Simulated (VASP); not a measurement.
# NaHF2 (P1) in VASP: further runs

NaHF2 is run at these levels: PBEsol; tasks: single point.

Everything below comes from runs of VASP 6.6.1. Logs are shortened: lines on timing, memory, paths and dates and some standing lists are left out, and cuts for length are marked.

## Step 1: The cell of the first run

The typed cell holds 4 atoms: a = 5.003 Å, b = 5.003 Å, c = 5.003 Å, α = 40.63°, β = 40.63°, γ = 40.63°.

## Step 2: Single point, PBEsol (one atom moved)

The input, INCAR:

```
SYSTEM = NaHF2
PREC = Accurate ; ENCUT = 520
EDIFF = 1E-6 ; ISMEAR = 0
SIGMA = 0.02 ; LREAL = .FALSE.
LASPH = .TRUE. ; NELM = 100
ALGO = Normal ; ISIF = 2
LWAVE = .FALSE. ; LCHARG = .FALSE.
GGA = PS ; NBANDS = 19
```

The input, KPOINTS:

```
regular mesh
0
G
  9 9 9
  0 0 0
```

The input, POSCAR:

```
NaHF2
1.0
    1.7370000000      1.0028574176      4.5833333333
   -1.7370000000      1.0028574176      4.5833333333
    0.0000000000     -2.0057148352      4.5833333333
Na H F
1 1 2
Direct
    0.0000000000      0.0000000000      0.0000000000
    0.5044664103      0.5382718219      0.4531839496
    0.4176000000      0.4176000000      0.4176000000
    0.5824000000      0.5824000000      0.5824000000
```

Potentials or basis: VASP PAW PBE potentials, release 64 (Na_pv, H, F).

The run is started by

```
cat potpaw_PBE.64/Na_pv/POTCAR potpaw_PBE.64/H/POTCAR potpaw_PBE.64/F/POTCAR > POTCAR
mpirun -np 1 vasp_std > vasp.out
```

OUTCAR:

```text
SYSTEM = NaHF2
   PREC = Accurate
   ENCUT = 520
   EDIFF = 1E-6
   ISMEAR = 0
   LREAL = .FALSE.
   LASPH = .TRUE.
   NELM = 100
   ISIF = 2
   GGA = PS

 ion  position               nearest neighbor table
   1  0.000  0.000  0.000-   4 2.32   4 2.32   3 2.32   3 2.32   4 2.32   3 2.32
   2  0.504  0.538  0.453-   3 1.12   4 1.16
   3  0.418  0.418  0.418-   2 1.12   1 2.32   1 2.32   1 2.32
   4  0.582  0.582  0.582-   2 1.16   1 2.32   1 2.32   1 2.32

  LATTYP: Found a trigonal (rhomboedric) cell.
 ALAT       =     5.0029827547
 COS(alpha) =     0.7589142057

  Lattice vectors:

 A1 = (   1.7370000000,   1.0028574176,   4.5833333333)
 A2 = (  -1.7370000000,   1.0028574176,   4.5833333333)
 A3 = (   0.0000000000,  -2.0057148352,   4.5833333333)

Analysis of symmetry for initial positions (statically):
=====================================================================
 Subroutine PRICEL returns:
 Original cell was already a primitive cell.

 Routine SETGRP: Setting up the symmetry group for a
 trigonal (rhombohedral) supercell.

 Subroutine GETGRP returns: Found  1 space group operations
 (whereof  1 operations were pure point group operations)
 out of a pool of 12 trial point group operations.

The static configuration has the point symmetry C_1 .

Analysis of symmetry for dynamics (positions and initial velocities):
=====================================================================
 Subroutine PRICEL returns:
 Original cell was already a primitive cell.

 Routine SETGRP: Setting up the symmetry group for a
 trigonal (rhombohedral) supercell.

 Subroutine GETGRP returns: Found  1 space group operations
 (whereof  1 operations were pure point group operations)
 out of a pool of 12 trial point group operations.

The dynamic configuration has the point symmetry C_1 .

 Subroutine INISYM returns: Found  1 space group operations
 (whereof  1 operations are pure point group operations),
 and found     1 'primitive' translations

----------------------------------------------------------------------------------------

                                     Primitive cell

  volume of cell :      47.9040

  direct lattice vectors                    reciprocal lattice vectors
     1.737000000  1.002857418  4.583333333     0.287852619  0.166191787  0.072727273
    -1.737000000  1.002857418  4.583333333    -0.287852619  0.166191787  0.072727273
     0.000000000 -2.005714835  4.583333333     0.000000000 -0.332383575  0.072727273

  length of vectors
     5.002982755  5.002982755  5.002982755     0.340247112  0.340247112  0.340247112

  position of ions in fractional coordinates (direct lattice)
     0.000000000  0.000000000  0.000000000
     0.504466410  0.538271822  0.453183950
     0.417600000  0.417600000  0.417600000
     0.582400000  0.582400000  0.582400000

  ion indices of the primitive-cell ions
   primitive index   ion index
                 1           1
                 2           2
                 3           3
                 4           4

----------------------------------------------------------------------------------------

 KPOINTS: regular mesh

Automatic generation of k-mesh.
 Grid dimensions read from file:
 generate k-points for:    9    9    9

 Generating k-lattice:

  Cartesian coordinates                     Fractional coordinates (reciprocal lattice)
     0.031983624  0.018465754  0.008080808     0.111111111  0.000000000  0.000000000
    -0.031983624  0.018465754  0.008080808     0.000000000  0.111111111  0.000000000
     0.000000000 -0.036931508  0.008080808     0.000000000  0.000000000  0.111111111

  Length of vectors
     0.037805235  0.037805235  0.037805235

  Shift w.r.t. Gamma in fractional coordinates (k-lattice)
     0.000000000  0.000000000  0.000000000

 Subroutine IBZKPT returns following result:
 ===========================================

 Found    365 irreducible k-points:

 Following reciprocal coordinates:
            Coordinates               Weight
  0.000000  0.000000  0.000000      1.000000
  0.111111 -0.000000  0.000000      2.000000
 -0.000000  0.111111  0.000000      2.000000
  0.000000  0.000000  0.111111      2.000000
  0.222222 -0.000000 -0.000000      2.000000
 -0.000000  0.222222 -0.000000      2.000000
[... 16 lines left out ...]
  0.333333  0.111111  0.000000      2.000000
 -0.333333 -0.000000 -0.111111      2.000000
 [... further k-points ...]
   k-points           NKPTS =    365   k-points in BZ     NKDIM =    365   number of bands    NBANDS=     19
   number of dos      NEDOS =    301   number of ions     NIONS =      4
   total plane-waves  NPLWV =  64000
   dimension x,y,z NGX =    40 NGY =   40 NGZ =   40
   dimension x,y,z NGXF=    80 NGYF=   80 NGZF=   80
   ions per type =               1   1   2
   NGX,Y,Z   is equivalent  to a cutoff of  13.29, 13.29, 13.29 a.u.
   NGXF,Y,Z  is equivalent  to a cutoff of  26.58, 26.58, 26.58 a.u.
 SYSTEM =  NaHF2
   PREC   = accura    normal or accurate (medium, high low for compatibility)
   ISTART =      0    job   : 0-new  1-cont  2-samecut
   ICHARG =      2    charge: 1-file 2-atom 10-const
   ISPIN  =      1    spin polarized calculation?
   LNONCOLLINEAR =      F non collinear calculations
   LSORBIT =      F    spin-orbit coupling
   LASPH  =      T    aspherical Exc in radial PAW
   ENCUT  =  520.0 eV  38.22 Ry    6.18 a.u.   9.30  9.30  9.30*2*pi/ulx,y,z
   NELM   =    100;   NELMIN=  2; NELMDL= -5     # of ELM steps
   EDIFF  = 0.1E-05   stopping-criterion for ELM
   LREAL  =      F    real-space projection
   EDIFFG = 0.1E-04   stopping-criterion for IOM
   NSW    =      0    number of steps for IOM
   IBRION =     -1    ionic relax: 0-MD 1-quasi-New 2-CG
   NFREE  =      0    steps in history (QN), initial steepest desc. (CG)
   ISIF   =      2    stress and relaxation
   ISYM   =      2    0-nonsym 1-usesym 2-fastsym
   POTIM  = 0.5000    time-step for ionic-motion
   TEBEG  =    0.0;   TEEND  =   0.0 temperature during run
   PSTRESS=    0.0 pullay stress
   NELECT =      22.0000    total number of electrons
   NUPDOWN=      -1.0000    fix difference up-down
   EMIN   =  10.00;   EMAX   =-10.00  energy-range for DOS
   EFERMI =   0.00;   METHOD = LEGACY
   ISMEAR =     0;   SIGMA  =   0.02  broadening in eV -4-tet -1-fermi 0-gaus
   EFERMI_NEDOS =   21; number of points for ismear=-14 and -15
   IALGO  =     38    algorithm
   IMIX   =      4    mixing-type and parameters
     AMIX     =   0.40;   BMIX     =  1.00
     AMIX_MAG =   1.60;   BMIX_MAG =  1.00
  volume/ion in A,a.u.               =      11.98        80.82
  Fermi-wavevector in a.u.,A,eV,Ry     =   1.263063  2.386844 21.705771  1.595329
  Thomas-Fermi vector in A             =   2.396440
   LORBIT       =      0    0 simple, 1 ext, 2 COOP (PROOUT), +10 PAW based schemes
   GGA     = PS    functional components
   LHFCALC =     F    Hartree Fock is set to
   AEXX    =    0.0000 exact exchange contribution
   IVDW    =     0    specifies the selected vdW correction
   LEPSILON=     F    determine dielectric tensor
   LRPA    =     F    only Hartree local field effects (RPA)
 non-spin polarized calculation
 Gauss-broadening in eV      SIGMA  =   0.02
  energy-cutoff  :      520.00
  volume of cell :       47.90
 maximum number of plane-waves:      1319
 NGX is ok and might be reduce to    40
   NGX = 19   NGY = 19   NGZ = 19

 number of electron      22.0000003 magnetization

 Free energy of the ion-electron system (eV)
  ---------------------------------------------------
  ext. energy  EPLUGINS =         0.00000000
  ---------------------------------------------------
  free energy    TOTEN  =       -17.64503343 eV

  energy without entropy =      -17.64503343  energy(sigma->0) =      -17.64503343

 E-fermi :  -3.7563     XC(G=0):  -8.1840

 val. band max:       -3.9149572681   @ k =   0.4444   0.4444   0.4444
 cond. band min:       2.9041083234   @ k =   0.0000   0.0000   0.0000
 fundamental gap:      6.8190655915
 Fermi energy:        -3.7563224523

 k-point     1 :       0.0000    0.0000    0.0000
  band No.  band energies     occupation
      1     -24.3529      2.00000
      2     -23.2154      2.00000
      3     -22.2479      2.00000
      4     -22.2477      2.00000
      5     -22.0322      2.00000
      6      -8.8734      2.00000
[... 11 lines left out ...]
     18      17.1055      0.00000
     19      17.1275      0.00000

 k-point     2 :       0.1111   -0.0000    0.0000
  band No.  band energies     occupation
      1     -24.3537      2.00000
      2     -23.1937      2.00000
      3     -22.2498      2.00000
      4     -22.2398      2.00000
      5     -22.0553      2.00000
      6      -8.8340      2.00000
[... 11 lines left out ...]
     18      16.1598      0.00000
     19      16.8805      0.00000

 k-point     3 :      -0.0000    0.1111    0.0000
  band No.  band energies     occupation
      1     -24.3537      2.00000
      2     -23.1937      2.00000
      3     -22.2500      2.00000
      4     -22.2397      2.00000
      5     -22.0553      2.00000
      6      -8.8344      2.00000
[... 11 lines left out ...]
     18      16.1978      0.00000
     19      16.8466      0.00000

 k-point     4 :       0.0000    0.0000    0.1111
  band No.  band energies     occupation
      1     -24.3537      2.00000
      2     -23.1937      2.00000
      3     -22.2499      2.00000
      4     -22.2398      2.00000
      5     -22.0552      2.00000
      6      -8.8347      2.00000
[... 407 lines left out ...]
     18      15.3360      0.00000
     19      16.4914      0.00000

 k-point    23 :       0.3333    0.1111    0.0000
  band No.  band energies     occupation
      1     -24.3459      2.00000
      2     -23.1109      2.00000
      3     -22.2668      2.00000
      4     -22.2020      2.00000
      5     -22.1538      2.00000
      6      -8.6174      2.00000
[... 11 lines left out ...]
     18      15.3643      0.00000
     19      15.8816      0.00000

 k-point    24 :      -0.3333   -0.0000   -0.1111
  band No.  band energies     occupation
      1     -24.3460      2.00000
      2     -23.1108      2.00000
      3     -22.2666      2.00000
      4     -22.2022      2.00000
      5     -22.1538      2.00000
      6      -8.6173      2.00000
[... 11 lines left out ...]
     18      15.3860      0.00000
     19      15.8653      0.00000

 [... further k-points ...]

------------------------ aborting loop because EDIFF is reached ----------------------------------------

  FORCE on cell =-STRESS in cart. coord.  units (eV):
  Direction    XX          YY          ZZ          XY          YZ          ZX
  --------------------------------------------------------------------------------------
  -------------------------------------------------------------------------------------
  Total       -0.1108448     -0.1964684      0.3832453      0.0440679      0.0277009     -0.0002565
  in kB       -3.7072702     -6.5710027     12.8178651      1.4738776      0.9264737     -0.0085794
  external PRESSURE =       0.8465307 kB  Pullay stress =       0.0000000 kB

 VOLUME and BASIS-vectors are now :
 -----------------------------------------------------------------------------
  energy-cutoff  :      520.00
  volume of cell :       47.90
      direct lattice vectors                 reciprocal lattice vectors
     1.737000000  1.002857418  4.583333333     0.287852619  0.166191787  0.072727273
    -1.737000000  1.002857418  4.583333333    -0.287852619  0.166191787  0.072727273
     0.000000000 -2.005714835  4.583333333     0.000000000 -0.332383575  0.072727273

 POSITION                                       TOTAL-FORCE (eV/Angst)
 -----------------------------------------------------------------------------------
      0.00000      0.00000      0.00000        -0.008023      0.018158     -0.050279
     -0.05872      0.13676      6.85631         0.281051     -0.654237      0.198683
      0.00000      0.00000      5.74200        -0.133661      0.314353     -0.303338
      0.00000      0.00000      8.00800        -0.139367      0.321726      0.154934
 -----------------------------------------------------------------------------------
    total drift:                               -0.000048      0.000103      0.000096

  FREE ENERGIE OF THE ION-ELECTRON SYSTEM (eV)
  ---------------------------------------------------
  free  energy   TOTEN  =       -17.6450334287 eV

  energy  without entropy=      -17.6450334287  energy(sigma->0) =      -17.64503343
```

Wall time 14 min (1 thread of Oxide Virtual Turin-like, shared host); peak memory 0.41 GiB.

What came out:

- Free energy: -17.6450 eV
- Pressure: 0.1 GPa
- Largest force: 0.739 eV/Å
- Band gap on the k mesh: 6.82 eV (least direct gap 6.83 eV)

Forces in eV/Å, atoms in the order of the input:
```
Na  -0.008  0.018 -0.050
H    0.281 -0.654  0.199
F   -0.134  0.314 -0.303
F   -0.139  0.322  0.155
```

Caveat: the cell differs from its parent crystal (one atom moved); the PAW data sets were made with another functional, which shifts forces and pressure a little.

## Step 3: Single point, PBEsol

The input, INCAR:

```
SYSTEM = NaHF2
PREC     = Accurate       ! precision mode
ENCUT    = 520            ! plane-wave cutoff, eV
EDIFF    = 1E-7           ! SCF threshold, eV
ISMEAR   = 0              ! smearing method
SIGMA    = 0.02           ! smearing width, eV
LREAL    = .FALSE.        ! projectors in reciprocal space
LASPH    = .TRUE.         ! aspherical terms in the spheres
NELM     = 60             ! most SCF steps
ALGO     = Normal         ! electronic algorithm
ISIF     = 2              ! what is computed and relaxed
LWAVE    = .FALSE.        ! write WAVECAR
LCHARG   = .TRUE.         ! write CHGCAR
GGA      = PS             ! functional
LELF     = .TRUE.         ! ELF
LVHAR    = .TRUE.       
ISYM     = 0            
NBANDS   = 19             ! bands
```

KPOINTS is that of step 2.

POSCAR is that of step 2.

Potentials or basis: VASP PAW PBE potentials, release 64 (Na_pv, H, F).

The run is started by

```
cat potpaw_PBE.64/Na_pv/POTCAR potpaw_PBE.64/H/POTCAR potpaw_PBE.64/F/POTCAR > POTCAR
mpirun -np 1 vasp_std > vasp.out
```

It took 19 min on 1 thread of Oxide Virtual Turin-like, shared host; peak memory 0.41 GiB.

The run converged. Its results:

```yaml
Free_energy: -17.6450 eV
Pressure: 0.1 GPa
Largest_force: 0.739 eV/Å
Band_gap_on_the_k_mesh: 6.82 eV (least direct gap 6.83 eV)
```

Forces on the atoms (eV/Å):
```
Na  -0.008  0.018 -0.050
H    0.281 -0.654  0.199
F   -0.134  0.314 -0.304
F   -0.139  0.322  0.155
```

Stress tensor (GPa, compression positive):
```
-0.38  0.15  0.00
 0.15 -0.67  0.09
 0.00  0.09  1.27
```

Levels at points of the mesh, in eV from the valence-band top:
| k point | band 7 | band 8 | band 9 | band 10 | band 11 | band 12 | band 13 | band 14 | band 15 | band 16 |
| --- | --- | --- | --- | --- | --- | --- | --- | --- | --- | --- |
| (0.00, 0.00, 0.00) | -0.59 | -0.57 | -0.34 | -0.21 | -0.01 | 6.82 | 13.16 | 14.34 | 17.28 | 18.95 |

Caveat: the PAW data sets were made with another functional, which shifts forces and pressure a little. A hybrid or GW would open this gap; PBEsol tends to underestimate it.
